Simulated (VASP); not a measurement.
# HfTeSe5 (P6/mmm) in VASP: single point with PBE

Aim: the single point of HfTeSe5 with PBE.

All numbers are computed with VASP 6.6.1; they aren't measurements. Logs are shortened: lines on timing, memory, paths and dates and some standing lists are left out, and cuts for length are marked.

### Step 1. The cell of the first run

It takes space group P6/mmm (No. 191, hexagonal). The conventional cell has a = 8.303 Å, b = 8.303 Å, c = 5.349 Å, α = 90.00°, β = 90.00°, γ = 120.00°. Within 3.5 Å of Hf (site symmetry 6/mmm) lie 2 Te at 2.67 Å. Within 3.5 Å of Te (site symmetry 6/mmm) lie 2 Hf at 2.67 Å. Within 3.2 Å of Se (site symmetry -6m2) lie 3 Se at 2.40 Å. Within 3.2 Å of Se (site symmetry mmm) lie 2 Se at 2.40 Å.

The cell was generated, and may not be a known phase.

### Step 2. Single point, PBE

INCAR reads:

```
  ALGO = Normal
  EDIFF = 1E-6
  ENCUT = 500
  GGA = PE
  GGA_COMPAT = F
  ISIF = 2
  ISMEAR = 0
  LASPH = T
  LCHARG = F
  LREAL = F
  LWAVE = F
  NBANDS = 32
  NELM = 120
  PREC = Accurate
  SIGMA = 0.15
```

KPOINTS reads:

```
k-points
0
Gamma
  2 2 3
```

POSCAR reads:

```
HfTeSe5
1.0
    8.3030901649      0.0000000000      0.0000000000
   -4.1515450824      7.1906870127      0.0000000000
    0.0000000000      0.0000000000      5.3492678147
Hf Te Se
1 1 5
Direct
    0.0000000000      0.0000000000      0.0000000000
    0.0000000000      0.0000000000      0.5000000000
    0.3333333333      0.6666666667      0.0000000000
    0.6666666667      0.3333333333      0.0000000000
    0.5000000000      0.0000000000      0.0000000000
    0.0000000000      0.5000000000      0.0000000000
    0.5000000000      0.5000000000      0.0000000000
```

Potentials or basis: VASP PAW PBE potentials, release 64 (Hf_pv, Te, Se).

Command:

```bash
$ cat potpaw_PBE.64/Hf_pv/POTCAR potpaw_PBE.64/Te/POTCAR potpaw_PBE.64/Se/POTCAR > POTCAR
$ mpirun -np 1 vasp_std > vasp.out
```

OUTCAR:

```text
EDIFF = 1E-6
   ENCUT = 500
   GGA = PE
   ISIF = 2
   ISMEAR = 0
   LASPH = T
   LREAL = F
   NELM = 120
   PREC = Accurate

 ion  position               nearest neighbor table
   1  0.000  0.000  0.000-   2 2.67   2 2.67
   2  0.000  0.000  0.500-   1 2.67   1 2.67
   3  0.333  0.667  0.000-   5 2.40   6 2.40   7 2.40
   4  0.667  0.333  0.000-   5 2.40   6 2.40   7 2.40
   5  0.500  0.000  0.000-   3 2.40   4 2.40
   6  0.000  0.500  0.000-   3 2.40   4 2.40
   7  0.500  0.500  0.000-   3 2.40   4 2.40

  LATTYP: Found a hexagonal cell.
 ALAT       =     8.3030901649
 C/A-ratio  =     0.6442502380

  Lattice vectors:

 A1 = (   8.3030901649,   0.0000000000,   0.0000000000)
 A2 = (  -4.1515450824,   7.1906870127,   0.0000000000)
 A3 = (   0.0000000000,   0.0000000000,   5.3492678147)

Analysis of symmetry for initial positions (statically):
=====================================================================
 Subroutine PRICEL returns:
 Original cell was already a primitive cell.

 Routine SETGRP: Setting up the symmetry group for a
 hexagonal supercell.

 Subroutine GETGRP returns: Found 24 space group operations
 (whereof 24 operations were pure point group operations)
 out of a pool of 24 trial point group operations.

The static configuration has the point symmetry D_6h.

Analysis of symmetry for dynamics (positions and initial velocities):
=====================================================================
 Subroutine PRICEL returns:
 Original cell was already a primitive cell.

 Routine SETGRP: Setting up the symmetry group for a
 hexagonal supercell.

 Subroutine GETGRP returns: Found 24 space group operations
 (whereof 24 operations were pure point group operations)
 out of a pool of 24 trial point group operations.

The dynamic configuration has the point symmetry D_6h.

 Subroutine INISYM returns: Found 24 space group operations
 (whereof 24 operations are pure point group operations),
 and found     1 'primitive' translations

----------------------------------------------------------------------------------------

                                     Primitive cell

  volume of cell :     319.3776

  direct lattice vectors                    reciprocal lattice vectors
     8.303090165  0.000000000  0.000000000     0.120437088  0.069534385  0.000000000
[... 78 lines left out ...]
   NSW    =      0    number of steps for IOM
   IBRION =     -1    ionic relax: 0-MD 1-quasi-New 2-CG
   NFREE  =      0    steps in history (QN), initial steepest desc. (CG)
   ISIF   =      2    stress and relaxation
   ISYM   =      2    0-nonsym 1-usesym 2-fastsym
   POTIM  = 0.5000    time-step for ionic-motion
   TEBEG  =    0.0;   TEEND  =   0.0 temperature during run
   PSTRESS=    0.0 pullay stress
   NELECT =      46.0000    total number of electrons
   NUPDOWN=      -1.0000    fix difference up-down
   EMIN   =  10.00;   EMAX   =-10.00  energy-range for DOS
   EFERMI =   0.00;   METHOD = LEGACY
   ISMEAR =     0;   SIGMA  =   0.15  broadening in eV -4-tet -1-fermi 0-gaus
   EFERMI_NEDOS =   21; number of points for ismear=-14 and -15
   IALGO  =     38    algorithm
   IMIX   =      4    mixing-type and parameters
     AMIX     =   0.40;   BMIX     =  1.00
     AMIX_MAG =   1.60;   BMIX_MAG =  1.00
  volume/ion in A,a.u.               =      45.63       307.90
  Fermi-wavevector in a.u.,A,eV,Ry     =   0.858142  1.621654 10.019441  0.736408
  Thomas-Fermi vector in A             =   1.975302
   LORBIT       =      0    0 simple, 1 ext, 2 COOP (PROOUT), +10 PAW based schemes
   GGA     = PE    functional components
   LHFCALC =     F    Hartree Fock is set to
   AEXX    =    0.0000 exact exchange contribution
   IVDW    =     0    specifies the selected vdW correction
   LEPSILON=     F    determine dielectric tensor
   LRPA    =     F    only Hartree local field effects (RPA)
 non-spin polarized calculation
 Gauss-broadening in eV      SIGMA  =   0.15
  energy-cutoff  :      500.00
  volume of cell :      319.38
 maximum number of plane-waves:      8134
 NGX is ok and might be reduce to    64

 number of electron      45.9999993 magnetization

 Free energy of the ion-electron system (eV)
  ---------------------------------------------------
  ext. energy  EPLUGINS =         0.00000000
  ---------------------------------------------------
  free energy    TOTEN  =       -26.50244125 eV

  energy without entropy =      -26.37326703  energy(sigma->0) =      -26.43785414

 E-fermi :   0.3527     XC(G=0):  -6.7860

 val. band max:        0.3460852388   @ k =   0.5000   0.0000   0.0000
 cond. band min:       0.4033046622   @ k =   0.0000   0.0000   0.0000
 fundamental gap:      0.0572194234
 Fermi energy:         0.3526607071

 k-point     1 :       0.0000    0.0000    0.0000
  band No.  band energies     occupation
      1     -32.7244      2.00000
      2     -32.7244      2.00000
      3     -32.1882      2.00000
      4     -15.2588      2.00000
      5     -13.8130      2.00000
      6     -12.8174      2.00000
[... 129 lines left out ...]
     31       3.8333      0.00000
     32       4.0051      0.00000

------------------------ aborting loop because EDIFF is reached ----------------------------------------

  FORCE on cell =-STRESS in cart. coord.  units (eV):
  Direction    XX          YY          ZZ          XY          YZ          ZX
  --------------------------------------------------------------------------------------
  -------------------------------------------------------------------------------------
  Total        1.5000591      1.5000591      0.4219679      0.0000000     -0.0000000     -0.0000000
  in kB        7.5251380      7.5251380      2.1168275      0.0000000     -0.0000000     -0.0000000
  external PRESSURE =       5.7223678 kB  Pullay stress =       0.0000000 kB

 VOLUME and BASIS-vectors are now :
 -----------------------------------------------------------------------------
  energy-cutoff  :      500.00
  volume of cell :      319.38
      direct lattice vectors                 reciprocal lattice vectors
     8.303090165  0.000000000  0.000000000     0.120437088  0.069534385  0.000000000
    -4.151545082  7.190687013  0.000000000     0.000000000  0.139068770  0.000000000
     0.000000000  0.000000000  5.349267815     0.000000000  0.000000000  0.186941472

 POSITION                                       TOTAL-FORCE (eV/Angst)
 -----------------------------------------------------------------------------------
      0.00000      0.00000      0.00000        -0.000000      0.000000      0.000000
      0.00000      0.00000      2.67463        -0.000000      0.000000      0.000000
     -0.00000      4.79379      0.00000        -0.000000     -0.000000      0.000000
      4.15155      2.39690      0.00000         0.000000     -0.000000     -0.000000
      4.15155      0.00000      0.00000        -0.000000      0.000000      0.000000
     -2.07577      3.59534      0.00000        -0.000000      0.000000      0.000000
      2.07577      3.59534      0.00000        -0.000000      0.000000      0.000000
 -----------------------------------------------------------------------------------
    total drift:                               -0.000000      0.000000      0.000000

  FREE ENERGIE OF THE ION-ELECTRON SYSTEM (eV)
  ---------------------------------------------------
  free  energy   TOTEN  =       -26.5024412493 eV

  energy  without entropy=      -26.3732670258  energy(sigma->0) =      -26.43785414
```

Wall time 87 s (1 thread of Intel Xeon 8481C, shared host); peak memory 0.44 GiB.

What came out:

| Quantity | Value |
| --- | --- |
| Free energy | -26.5024 eV |
| Pressure | 0.6 GPa |
| Band gap on the k mesh | zero (bands 23 and 24 overlap by 0.70 eV) |

Levels at points of the mesh, in eV from the Fermi level:
```
           k point  band 21  band 22  band 23  band 24  band 25  band 26
(0.00, 0.00, 0.00)    -1.29    -1.17    -1.17    -0.65     0.05     0.05
(0.50, 0.00, 0.00)    -1.55    -0.47    -0.01     0.08     0.11     0.15
```

Caveat: the k points lie up to 0.44 Å⁻¹ apart, too coarse for converged energies and pressures of a metal; spin-orbit coupling is left out, which moves the levels of the heavy elements.

The gap in the log of VASP goes by the Fermi energy; the results here count the filled bands.